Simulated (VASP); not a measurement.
NbTl4, 5 atoms in the cell. It takes space group Im-3m (No. 229, cubic). The conventional cell has a = 6.529 Å, b = 6.529 Å, c = 6.529 Å, α = 90.00°, β = 90.00°, γ = 90.00°. Within 3.7 Å of Nb (site symmetry m-3m) lie 8 Tl at 2.83 Å. Tl (site symmetry -3m) has 2 Nb at 2.83 Å and 6 Tl at 3.26 Å within 3.7 Å. The cell was generated, and may not be a known phase.

| Quantity | Value |
| --- | --- |
| Program | VASP 6.6.1 |
| Task | single point |
| Functional | PBE |
| Potentials or basis | VASP PAW PBE potentials, release 64 (Nb_sv, Tl_d) |
| Cutoff | 520 eV |
| k mesh | 4 × 4 × 4 |
| Occupations | gaussian, width 0.1 eV |
| Spin | no spin polarisation |
| Dipole correction | no |
| Further INCAR settings | ALGO = Fast; EDIFF = 1e-06; NBANDS = 40 |

Potentials or basis: VASP PAW PBE potentials, release 64 (Nb_sv, Tl_d).

Command:

```console
$ cat potpaw_PBE.64/Nb_sv/POTCAR potpaw_PBE.64/Tl_d/POTCAR > POTCAR
$ mpirun -np 1 vasp_std > vasp.out
```

Hardware: 1 thread of Intel(R) Xeon(R) Platinum 8259CL CPU @ 2.50GHz (Skylake/Cascade Lake), with other jobs on the host.

Task: Estimate the wall time of this run.

Result: Run time: 71 s on 1 thread of Intel(R) Xeon(R) Platinum 8259CL CPU @ 2.50GHz (Skylake/Cascade Lake) (shared host), peak memory 0.26 GiB. Counts: scf iterations 18, k points 8.
